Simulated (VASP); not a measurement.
Write the native input for VASP 6.6.1 that does the following.

* Task: band structure
* Functional: LDA
* Potentials or basis: VASP PAW LDA potentials, release 64 (Hg, S)
* Cutoff: 300 eV
* k mesh: 5 × 5 × 2
* Occupations: gaussian, width 0.03 eV
* Spin: no spin polarisation
* Tolerance level: standard
* Purpose: bands
* Route: KPOINTS_OPT
* Further INCAR settings: ALGO = Normal; EDIFF = 1e-06; NBANDS = 43

The structure of HgS lies in POSCAR:

```
HgS
1.0
    4.1450000000      0.0000000000      0.0000000000
   -2.0725000000      3.5896752987      0.0000000000
    0.0000000000      0.0000000000      9.4960000000
Hg S
3 3
Direct
    0.2802000000      0.2802000000      0.0000000000
    0.0000000000      0.7198000000      0.3333333333
    0.7198000000      0.0000000000      0.6666666667
    0.5111000000      0.5111000000      0.5000000000
    0.0000000000      0.4889000000      0.8333333333
    0.4889000000      0.0000000000      0.1666666667
```

The input as run:

INCAR

```
SYSTEM = HgS
GGA = CA ; ISMEAR = 0
SIGMA = 0.03 ; LWAVE = .FALSE.
LCHARG = .FALSE. ; NBANDS = 43
PREC = Accurate ; LASPH = .TRUE.
LREAL = .FALSE. ; ALGO = Normal
EDIFF = 1E-6 ; NELM = 120
GGA_COMPAT = .FALSE. ; ENCUT = 300
EFERMI = MIDGAP
```

KPOINTS

```
Automatic mesh
0
Gamma
  5 5 2
  0 0 0
```

KPOINTS_OPT

```
path GMKGALHA,LM,KH
12
line-mode
reciprocal
 0.0000000000  0.0000000000  0.0000000000  G
 0.5000000000  0.0000000000  0.0000000000  M

 0.5000000000  0.0000000000  0.0000000000  M
 0.3333333333  0.3333333333  0.0000000000  K

 0.3333333333  0.3333333333  0.0000000000  K
 0.0000000000  0.0000000000  0.0000000000  G

 0.0000000000  0.0000000000  0.0000000000  G
 0.0000000000  0.0000000000  0.5000000000  A

 0.0000000000  0.0000000000  0.5000000000  A
 0.5000000000  0.0000000000  0.5000000000  L

 0.5000000000  0.0000000000  0.5000000000  L
 0.3333333333  0.3333333333  0.5000000000  H

 0.3333333333  0.3333333333  0.5000000000  H
 0.0000000000  0.0000000000  0.5000000000  A

 0.5000000000  0.0000000000  0.5000000000  L
 0.5000000000  0.0000000000  0.0000000000  M

 0.3333333333  0.3333333333  0.0000000000  K
 0.3333333333  0.3333333333  0.5000000000  H
```

Potentials or basis: VASP PAW LDA potentials, release 64 (Hg, S).

Command:

```console
$ cat potpaw_LDA.64/Hg/POTCAR potpaw_LDA.64/S/POTCAR > POTCAR
$ mpirun -np 1 vasp_std > vasp.out
```

It gave:

| Property | Result |
| --- | --- |
| Pressure | -1.6 GPa |
| Largest force | 0.172 eV/Å |
| Band gap on the k mesh | 1.34 eV |
| Band gap along the path | 1.31 eV (least direct gap 1.34 eV) |

Caveat: the cutoff is under 1.25 times the usual one of these potentials, so pressure, stress and relaxed cells hold a basis-set (Pulay) error; spin-orbit coupling is left out, which moves the levels of the heavy elements.

Wall time 52 s on 1 thread of Intel(R) Xeon(R) 6975P-C (Granite Rapids) (shared host), peak memory 0.17 GiB.
